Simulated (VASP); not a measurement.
# Na3AlO3 (R-3m) in VASP: notebook

Runs on Na3AlO3. Level: PBE. Tasks: relaxation of cell and atoms, single point.

Program: VASP 6.6.1. These are calculated values, not measurements. Logs are shortened: lines on timing, memory, paths and dates and some standing lists are left out, and cuts for length are marked.

## 1. The cell of the first run

The structure is trigonal, space group R-3m (No. 166). Conventional cell: a = 5.922 Å, b = 5.922 Å, c = 10.006 Å, α = 90.00°, β = 90.00°, γ = 120.00°. Na (site symmetry 2/m) has 2 O at 1.72 Å and 2 Al at 2.39 Å within 2.4 Å. Al (site symmetry -3m) has 2 O at 1.50 Å within 2.0 Å. Within 3.9 Å of O (site symmetry -3m) lie 12 Na at 2.96 to 3.75 Å and 8 O at 3.42 to 3.50 Å and 6 Al at 3.80 Å. O (site symmetry 3m) has 1 Al at 1.50 Å and 3 Na at 1.72 Å within 2.0 Å.

The cell was generated, and may not be a known phase.

## 2. Relaxation of cell and atoms, PBE

The input, INCAR:

```
  PREC = Accurate
  ENCUT = 600
  EDIFF = 1E-7
  ISMEAR = 0
  SIGMA = 0.15
  LREAL = False
  LASPH = True
  NELM = 120
  ALGO = Normal
  ISIF = 3
  LWAVE = False
  LCHARG = False
  GGA = PE
  IBRION = 2
  NSW = 36
  EDIFFG = -0.08
  GGA_COMPAT = False
  NELMIN = 4
```

The input, KPOINTS:

```
Automatic mesh
0
Gamma
  3 3 3
```

The input, POSCAR:

```
Na3AlO3
1.0
    2.9610734600      1.7095765600      3.3353847000
   -2.9610734600      1.7095765600      3.3353847000
    0.0000000000     -3.4191531100      3.3353847000
Na Al O
3 1 3
Direct
    0.5000000000      0.5000000000      0.0000000000
    0.0000000000      0.5000000000      0.5000000000
    0.5000000000      0.0000000000      0.5000000000
    0.5000000000      0.5000000000      0.5000000000
    0.0000000000      0.0000000000      0.0000000000
    0.6503986500      0.6503986500      0.6503986500
    0.3496013500      0.3496013500      0.3496013500
```

Potentials or basis: VASP PAW PBE potentials, release 64 (Na_pv, Al, O).

Command:

```sh
> cat potpaw_PBE.64/Na_pv/POTCAR potpaw_PBE.64/Al/POTCAR potpaw_PBE.64/O/POTCAR > POTCAR
> mpirun -np 1 vasp_std > vasp.out
```

OUTCAR:

```text
PREC = Accurate
   ENCUT = 600
   EDIFF = 1E-7
   ISMEAR = 0
   LREAL = False
   LASPH = True
   NELM = 120
   ISIF = 3
   GGA = PE
   IBRION = 2
   NSW = 36
   EDIFFG = -0.08
   NELMIN = 4

 ion  position               nearest neighbor table
   1  0.500  0.500  0.000-   6 1.72   7 1.72   4 2.39   4 2.39
   2  0.000  0.500  0.500-   6 1.72   7 1.72   4 2.39   4 2.39
   3  0.500  0.000  0.500-   6 1.72   7 1.72   4 2.39   4 2.39
   4  0.500  0.500  0.500-   6 1.50   7 1.50   1 2.39   1 2.39   3 2.39   2 2.39   3 2.39   2 2.39

   5  0.000  0.000  0.000-
   6  0.650  0.650  0.650-   4 1.50   1 1.72   3 1.72   2 1.72
   7  0.350  0.350  0.350-   4 1.50   1 1.72   3 1.72   2 1.72

  LATTYP: Found a trigonal (rhomboedric) cell.
 ALAT       =     4.7765467806
 COS(alpha) =     0.2314001628

  Lattice vectors:

 A1 = (   2.9610734600,   1.7095765600,   3.3353847000)
 A2 = (  -2.9610734600,   1.7095765600,   3.3353847000)
 A3 = (   0.0000000000,  -3.4191531100,   3.3353847000)

Analysis of symmetry for initial positions (statically):
=====================================================================
 Subroutine PRICEL returns:
 Original cell was already a primitive cell.

 Routine SETGRP: Setting up the symmetry group for a
 trigonal (rhombohedral) supercell.

 Subroutine GETGRP returns: Found 12 space group operations
 (whereof 12 operations were pure point group operations)
 out of a pool of 12 trial point group operations.

The static configuration has the point symmetry D_3d.

Analysis of symmetry for dynamics (positions and initial velocities):
=====================================================================
 Subroutine PRICEL returns:
 Original cell was already a primitive cell.

 Routine SETGRP: Setting up the symmetry group for a
 trigonal (rhombohedral) supercell.

 Subroutine GETGRP returns: Found 12 space group operations
 (whereof 12 operations were pure point group operations)
 out of a pool of 12 trial point group operations.

The dynamic configuration has the point symmetry D_3d.

 Subroutine INISYM returns: Found 12 space group operations
 (whereof 12 operations are pure point group operations),
 and found     1 'primitive' translations

----------------------------------------------------------------------------------------

                                     Primitive cell

  volume of cell :     101.3059

  direct lattice vectors                    reciprocal lattice vectors
     2.961073460  1.709576560  3.335384700     0.168857682  0.097490028  0.099938497
    -2.961073460  1.709576560  3.335384700    -0.168857682  0.097490028  0.099938497
     0.000000000 -3.419153110  3.335384700     0.000000000 -0.194980056  0.099938497

  length of vectors
     4.776546781  4.776546781  4.776546774     0.219100263  0.219100263  0.219100264

  position of ions in fractional coordinates (direct lattice)
     0.500000000  0.500000000  1.000000000
     0.000000000  0.500000000  0.500000000
     0.500000000  0.000000000  0.500000000
     0.500000000  0.500000000  0.500000000
     0.000000000  0.000000000  0.000000000
     0.650398650  0.650398650  0.650398650
     0.349601350  0.349601350  0.349601350

  ion indices of the primitive-cell ions
   primitive index   ion index
                 1           1
                 2           2
                 3           3
                 4           4
                 5           5
                 6           6
                 7           7

----------------------------------------------------------------------------------------

 KPOINTS: Automatic mesh

Automatic generation of k-mesh.
 Grid dimensions read from file:
 generate k-points for:    3    3    3

 Generating k-lattice:

  Cartesian coordinates                     Fractional coordinates (reciprocal lattice)
     0.056285894  0.032496676  0.033312832     0.333333333 -0.000000000  0.000000000
    -0.056285894  0.032496676  0.033312832    -0.000000000  0.333333333  0.000000000
     0.000000000 -0.064993352  0.033312832     0.000000000  0.000000000  0.333333333

  Length of vectors
     0.073033421  0.073033421  0.073033421

  Shift w.r.t. Gamma in fractional coordinates (k-lattice)
     0.000000000  0.000000000  0.000000000

 Subroutine IBZKPT returns following result:
 ===========================================

 Found      6 irreducible k-points:

 Following reciprocal coordinates:
            Coordinates               Weight
  0.000000  0.000000  0.000000      1.000000
  0.333333  0.000000 -0.000000      6.000000
  0.333333  0.333333 -0.000000      6.000000
 -0.333333  0.333333  0.000000      6.000000
  0.333333  0.333333  0.333333      2.000000
 -0.333333  0.333333  0.333333      6.000000
   k-points           NKPTS =      6   k-points in BZ     NKDIM =      6   number of bands    NBANDS=     25
   number of dos      NEDOS =    301   number of ions     NIONS =      7
   total plane-waves  NPLWV =  64000
   dimension x,y,z NGX =    40 NGY =   40 NGZ =   40
   dimension x,y,z NGXF=    80 NGYF=   80 NGZF=   80
   ions per type =               3   1   3
   NGX,Y,Z   is equivalent  to a cutoff of  13.92, 13.92, 13.92 a.u.
   NGXF,Y,Z  is equivalent  to a cutoff of  27.84, 27.84, 27.84 a.u.
 SYSTEM =  unknown system
   PREC   = accura    normal or accurate (medium, high low for compatibility)
   ISTART =      0    job   : 0-new  1-cont  2-samecut
   ICHARG =      2    charge: 1-file 2-atom 10-const
   ISPIN  =      1    spin polarized calculation?
   LNONCOLLINEAR =      F non collinear calculations
   LSORBIT =      F    spin-orbit coupling
   LASPH  =      T    aspherical Exc in radial PAW
   ENCUT  =  600.0 eV  44.10 Ry    6.64 a.u.   9.54  9.54  9.54*2*pi/ulx,y,z
   NELM   =    120;   NELMIN=  4; NELMDL= -5     # of ELM steps
   EDIFF  = 0.1E-06   stopping-criterion for ELM
   LREAL  =      F    real-space projection
   EDIFFG = -.8E-01   stopping-criterion for IOM
   NSW    =     36    number of steps for IOM
   IBRION =      2    ionic relax: 0-MD 1-quasi-New 2-CG
   NFREE  =      1    steps in history (QN), initial steepest desc. (CG)
   ISIF   =      3    stress and relaxation
   ISYM   =      2    0-nonsym 1-usesym 2-fastsym
   POTIM  = 0.5000    time-step for ionic-motion
   TEBEG  =    0.0;   TEEND  =   0.0 temperature during run
   PSTRESS=    0.0 pullay stress
   NELECT =      42.0000    total number of electrons
   NUPDOWN=      -1.0000    fix difference up-down
   EMIN   =  10.00;   EMAX   =-10.00  energy-range for DOS
   EFERMI =   0.00;   METHOD = LEGACY
   ISMEAR =     0;   SIGMA  =   0.15  broadening in eV -4-tet -1-fermi 0-gaus
   EFERMI_NEDOS =   21; number of points for ismear=-14 and -15
   IALGO  =     38    algorithm
   IMIX   =      4    mixing-type and parameters
     AMIX     =   0.40;   BMIX     =  1.00
     AMIX_MAG =   1.60;   BMIX_MAG =  1.00
  volume/ion in A,a.u.               =      14.47        97.66
  Fermi-wavevector in a.u.,A,eV,Ry     =   1.220711  2.306810 20.274531  1.490136
  Thomas-Fermi vector in A             =   2.355919
   LORBIT       =      0    0 simple, 1 ext, 2 COOP (PROOUT), +10 PAW based schemes
   GGA     = PE    functional components
   LHFCALC =     F    Hartree Fock is set to
   AEXX    =    0.0000 exact exchange contribution
   IVDW    =     0    specifies the selected vdW correction
   LEPSILON=     F    determine dielectric tensor
   LRPA    =     F    only Hartree local field effects (RPA)
 conjugate gradient relaxation of ions
 non-spin polarized calculation
 Gauss-broadening in eV      SIGMA  =   0.15
  energy-cutoff  :      600.00
  volume of cell :      101.31
 maximum number of plane-waves:      3392
 NGX is ok and might be reduce to    40

--------------------------------------- Ionic step        1  -------------------------------------------

 number of electron      42.0000015 magnetization

 Free energy of the ion-electron system (eV)
  ---------------------------------------------------
  ext. energy  EPLUGINS =         0.00000000
  ---------------------------------------------------
  free energy    TOTEN  =       -18.34223783 eV

  energy without entropy =      -18.32740393  energy(sigma->0) =      -18.33482088

 E-fermi :   1.8916     XC(G=0):  -8.6377

 val. band max:        1.8202524121   @ k =   0.0000   0.0000   0.0000
 cond. band min:       2.7382268368   @ k =   0.3333   0.0000  -0.0000
 fundamental gap:      0.9179744248
 Fermi energy:         1.8915929254

 k-point     1 :       0.0000    0.0000    0.0000
  band No.  band energies     occupation
      1     -22.7359      2.00000
      2     -21.1695      2.00000
      3     -21.1695      2.00000
      4     -20.8668      2.00000
      5     -20.7756      2.00000
      6     -20.7756      2.00000
[... 273 lines left out ...]
  FREE ENERGIE OF THE ION-ELECTRON SYSTEM (eV)
  ---------------------------------------------------
  free  energy   TOTEN  =       -26.0491699140 eV

  energy  without entropy=      -25.9997650323  energy(sigma->0) =      -26.02446747

[... ionic steps 4 to 14 ...]

--------------------------------------- Ionic step       15  -------------------------------------------

 number of electron      41.9999970 magnetization

------------------------ aborting loop because EDIFF is reached ----------------------------------------

  FORCE on cell =-STRESS in cart. coord.  units (eV):
  Direction    XX          YY          ZZ          XY          YZ          ZX
  --------------------------------------------------------------------------------------
  -------------------------------------------------------------------------------------
  Total       -0.0392234     -0.0392234      1.0417469      0.0000000      0.0000000     -0.0000000
  in kB       -0.3333332     -0.3333332      8.8531034      0.0000000      0.0000000     -0.0000000
  external PRESSURE =       2.7288124 kB  Pullay stress =       0.0000000 kB
[... 67 lines left out ...]
  energy  without entropy=      -28.0856138126  energy(sigma->0) =      -28.09754917

--------------------------------------- Ionic step       17  -------------------------------------------

 number of electron      41.9999978 magnetization

 Free energy of the ion-electron system (eV)
  ---------------------------------------------------
  ext. energy  EPLUGINS =         0.00000000
  ---------------------------------------------------
  free energy    TOTEN  =       -28.11074877 eV

  energy without entropy =      -28.08606400  energy(sigma->0) =      -28.09840639

 E-fermi :  -0.3157     XC(G=0):  -6.3082

 val. band max:       -0.4144890330   @ k =   0.0000   0.0000   0.0000
 cond. band min:      -0.1064902521   @ k =   0.3333   0.0000  -0.0000
 fundamental gap:      0.3079987809
 Fermi energy:        -0.3157063130

 k-point     1 :       0.0000    0.0000    0.0000
  band No.  band energies     occupation
      1     -24.1296      2.00000
      2     -24.0287      2.00000
      3     -24.0190      2.00000
      4     -24.0190      2.00000
      5     -23.9473      2.00000
      6     -23.9473      2.00000
[... 191 lines left out ...]
  FREE ENERGIE OF THE ION-ELECTRON SYSTEM (eV)
  ---------------------------------------------------
  free  energy   TOTEN  =       -28.1107487710 eV

  energy  without entropy=      -28.0860640003  energy(sigma->0) =      -28.09840639

 reached required accuracy - stopping structural energy minimisation
```

Run time: 8.6 min. Hardware: 1 thread of Intel Xeon 8481C, shared host; peak memory 0.24 GiB.

Results:

```yaml
Free_energy: -28.1107 eV
Relaxed_volume: 26.93 Å³/atom
Relaxed_cell: a = 6.089 Å, b = 6.089 Å, c = 6.089 Å, α = 68.57°, β = 68.57°, γ = 68.57°
Space_group_after_relaxing_to_0.1_Å: R-3m (No. 166)
Energy_gained_by_relaxing: 1395.5 meV/atom
Ionic_steps: 17
Pressure_after_relaxing: 0.1 GPa
Largest_force_after_relaxing: 0.024 eV/Å
Band_gap_on_the_k_mesh: 0.04 eV (least direct gap 0.18 eV)
```

Forces in eV/Å, atoms in the order of the input:
```
Na   0.000  0.000  0.000
Na   0.000  0.000  0.000
Na   0.000  0.000  0.000
Al   0.000  0.000  0.000
O    0.000  0.000  0.000
O    0.000  0.000 -0.024
O    0.000  0.000  0.024
```

The path:
| step | energy change (eV) | largest force (eV/Å) | pressure (GPa) | volume (Å³) |
| --- | --- | --- | --- | --- |
| 1 | 0.0000 | 3.5762 | 58.49 | 101.31 |
| 2 | -6.9644 | 3.9331 | -4.80 | 200.14 |
| 3 | -7.7069 | 3.8935 | 3.13 | 159.77 |
| 4 | -7.7256 | 3.9815 | 1.04 | 167.38 |
| 5 | -9.0617 | 0.7004 | -0.12 | 181.91 |
| 6 | -9.0618 | 0.7703 | -0.15 | 181.75 |
| 7 | -9.1621 | 0.3081 | 0.50 | 181.57 |
| 8 | -9.3034 | 1.5850 | 2.73 | 180.72 |
| 9 | -9.3266 | 1.5311 | 2.67 | 180.98 |
| 10 | -9.3920 | 1.3783 | 2.52 | 181.73 |
| 11 | -9.5058 | 1.1089 | 2.20 | 183.13 |
| 12 | -9.6690 | 0.6925 | 1.55 | 185.55 |
| 13 | -9.7567 | 0.3420 | -0.05 | 188.94 |
| 14 | -9.7637 | 0.4129 | 0.35 | 188.42 |
| 15 | -9.7634 | 0.3987 | 0.27 | 188.53 |
| 16 | -9.7672 | 0.1908 | 0.19 | 188.51 |
| 17 | -9.7685 | 0.0238 | 0.10 | 188.49 |

Final structure:
```yaml
crystal:
  lattice:
    - [3.43001, 1.98032, 4.62506]
    - [-3.43001, 1.98032, 4.62506]
    - [0.00000, -3.96063, 4.62506]
  atoms:
    - { symbol: Na, position: [0.50000, 0.50000, 0.00000] }
    - { symbol: Na, position: [0.00000, 0.50000, 0.50000] }
    - { symbol: Na, position: [0.50000, 0.00000, 0.50000] }
    - { symbol: Al, position: [0.50000, 0.50000, 0.50000] }
    - { symbol: O, position: [0.00000, 0.00000, 0.00000] }
    - { symbol: O, position: [0.61811, 0.61811, 0.61811] }
    - { symbol: O, position: [0.38189, 0.38189, 0.38189] }
```

Levels at points of the mesh, in eV from the valence-band top:
```tsv
k point	band 18	band 19	band 20	band 21	band 22	band 23	band 24	band 25
(0.00, 0.00, 0.00)	-4.12	-0.64	-0.14	-0.14	0.04	2.83	2.83	4.37
```

Caveat: the k points lie up to 0.38 Å⁻¹ apart in the final cell; the volume moved by over 15 % at a fixed basis, so the end points are rough; the smearing spreads over this small gap; semilocal functionals underestimate gaps, and a narrow one can read as zero. A k mesh can miss the band edges.

## 3. Single point, PBE

This run uses another cell than the first one, of 15.04 Å³/atom.

The input, INCAR:

```
PREC     = Accurate       # precision mode
ENCUT    = 600            # plane-wave cutoff, eV
EDIFF    = 1E-6           # SCF threshold, eV
ISMEAR   = 0              # smearing method
SIGMA    = 0.15           # smearing width, eV
LREAL    = False          # projectors in reciprocal space
LASPH    = True           # aspherical terms in the spheres
NELM     = 120            # most SCF steps
ALGO     = Normal         # electronic algorithm
ISIF     = 2              # what is computed and relaxed
LWAVE    = False          # write WAVECAR
LCHARG   = False          # write CHGCAR
GGA      = PE             # functional
NBANDS   = 30             # bands
GGA_COMPAT= False
```

KPOINTS is that of step 2.

The input, POSCAR:

```
Na3AlO3
1.0
    2.6524936146      1.5314179024      4.3198545336
   -2.6524936146      1.5314179024      4.3198545336
    0.0000000000     -3.0628358049      4.3198545336
Na Al O
3 1 3
Direct
    0.2797009386      0.2797009386      0.2797009386
    0.7202990614      0.7202990614      0.7202990614
    0.0000000000      0.0000000000      0.0000000000
    0.5000000000      0.5000000000      0.5000000000
    0.0000000000      0.0000000000      0.5000000000
    0.5000000000      0.0000000000      0.0000000000
    0.0000000000      0.5000000000      0.0000000000
```

Potentials or basis: VASP PAW PBE potentials, release 64 (Na_pv, Al, O).

Command:

```sh
> cat potpaw_PBE.64/Na_pv/POTCAR potpaw_PBE.64/Al/POTCAR potpaw_PBE.64/O/POTCAR > POTCAR
> mpirun -np 1 vasp_std > vasp.out
```

It took 34 s on 1 thread of Intel Xeon 8481C, shared host; peak memory 0.25 GiB.

The run converged. Its results:

```
Free energy            : -24.8550 eV
Pressure               : -0.1 GPa
Largest force          : 0.044 eV/Å
Band gap on the k mesh : zero (bands 21 and 22 overlap by 0.08 eV)
```

Forces on the atoms (eV/Å):
```
Na   0.000  0.000  0.044
Na   0.000  0.000 -0.044
Na   0.000  0.000  0.000
Al   0.000  0.000  0.000
O    0.000  0.000  0.000
O    0.000  0.000  0.000
O    0.000  0.000  0.000
```

Stress tensor (GPa, compression positive):
```
-0.09  0.00  0.00
 0.00 -0.09  0.00
 0.00  0.00  0.00
```

Levels at points of the mesh, in eV from the Fermi level:
| k point | band 19 | band 20 | band 21 | band 22 | band 23 | band 24 |
| --- | --- | --- | --- | --- | --- | --- |
| (0.00, 0.00, 0.00) | -1.60 | -0.35 | 0.16 | 0.16 | 1.89 | 2.99 |

Caveat: the k points lie up to 0.48 Å⁻¹ apart; semilocal functionals underestimate gaps, and a narrow one can read as zero.

The gap in the log of VASP goes by the Fermi energy; the results here count the filled bands.